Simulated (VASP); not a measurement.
The system is Mg3ZnTe4.

```
Mg Te Zn
1.0
    -2.95120    2.95120    5.89920
     2.95120   -2.95120    5.89920
     2.95120    2.95120   -5.89920
Mg Te Zn
3 4 1
Direct
  0.75000 0.25000 0.50000
  0.00000 0.00000 0.00000
  0.25000 0.75000 0.50000
  0.50000 0.00000 0.50000
  0.74288 0.74288 0.00000
  0.00000 0.50000 0.50000
  0.25712 0.25712 0.00000
  0.50000 0.50000 0.00000
```

Base run:

| Item | Value |
| --- | --- |
| Program | VASP 6.6.1 |
| Functional | r2SCAN |
| Potentials or basis | VASP PAW PBE potentials, release 64 (Mg, Te, Zn) |
| Cutoff | 660 eV |
| k mesh | 6 × 6 × 6 |
| Occupations | fermi-dirac, width 0.02 eV |
| Spin | no spin polarisation |

Its results: band gap on the k mesh zero (bands 21 and 22 overlap by 0.34 eV); pressure -0.1 GPa; largest force 0.007 eV/Å.

Task: The run is repeated on the same cell with these changes: functional from r2SCAN to PBE; cutoff from 660 eV to 600 eV. What comes out?

Result: Band gap on the k mesh zero (bands 21 and 22 overlap by 0.66 eV); pressure 0.7 GPa; largest force 0.057 eV/Å.

Caveats: semilocal functionals underestimate gaps, and a narrow one can read as zero; spin-orbit coupling is left out, which moves the levels of the heavy elements; the PAW data sets were made with another functional, which shifts forces and pressure a little (at least some runs).

Wall time of the runs with 8 atoms in the input: PBE single point, 8.1 min; r2SCAN single point, 37 min. They ran on one MPI rank of virtual AMD Turin. Launch command: `mpirun -np 1 vasp_std > vasp.out`. The times give a sense of scale, and aren't a controlled comparison. The hosts were shared with other jobs, which can slow a run.
